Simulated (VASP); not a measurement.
Input of a VASP 6.6.1 run:

The input INCAR:

```
  PREC = Accurate
  ENCUT = 520
  EDIFF = 1E-6
  ISMEAR = 0
  SIGMA = 0.01
  LREAL = False
  LASPH = True
  NELM = 60
  ALGO = Normal
  ISIF = 2
  LWAVE = False
  LCHARG = False
  LDIPOL = True
  IDIPOL = 3
  DIPOL = 0.5 0.5 0.294
  GGA = PE
  NBANDS = 18
```

File KPOINTS:

```
regular mesh
0
Gamma
  12 12 1
```

POSCAR

```
TePtS
1.0
    3.8619408719      0.0000000000      0.0000000000
   -1.9309704359      3.3445389030      0.0000000000
    0.0000000000      0.0000000000     30.5757022432
Pt S Te
1 1 1
Direct
    0.3333333333      0.6666666667      0.2940919642
    0.6666666667      0.3333333333      0.3376786564
    0.6666666667      0.3333333333      0.2512835047
```

Potentials or basis: VASP PAW PBE potentials, release 64 (Pt, S, Te).

The run is started by

```sh
$ cat potpaw_PBE.64/Pt/POTCAR potpaw_PBE.64/S/POTCAR potpaw_PBE.64/Te/POTCAR > POTCAR
$ mpirun -np 1 vasp_std > vasp.out
```

Estimate the largest force.

0.334 eV/Å.

Predict the band gap on the k mesh.

0.25 eV, indirect (least direct gap 0.53 eV).

Forces in eV/Å, atoms in the order of the input:
```
Pt   0.000  0.000  0.245
S    0.000  0.000  0.088
Te   0.000  0.000 -0.334
```

Caveat: spin-orbit coupling is left out, which moves the levels of the heavy elements.

The PBE single point behind this (3 atoms in its input) took 4.6 min of wall time on one MPI rank of AMD EPYC 9R45 (Zen 5). The host was shared, so the time is rough.
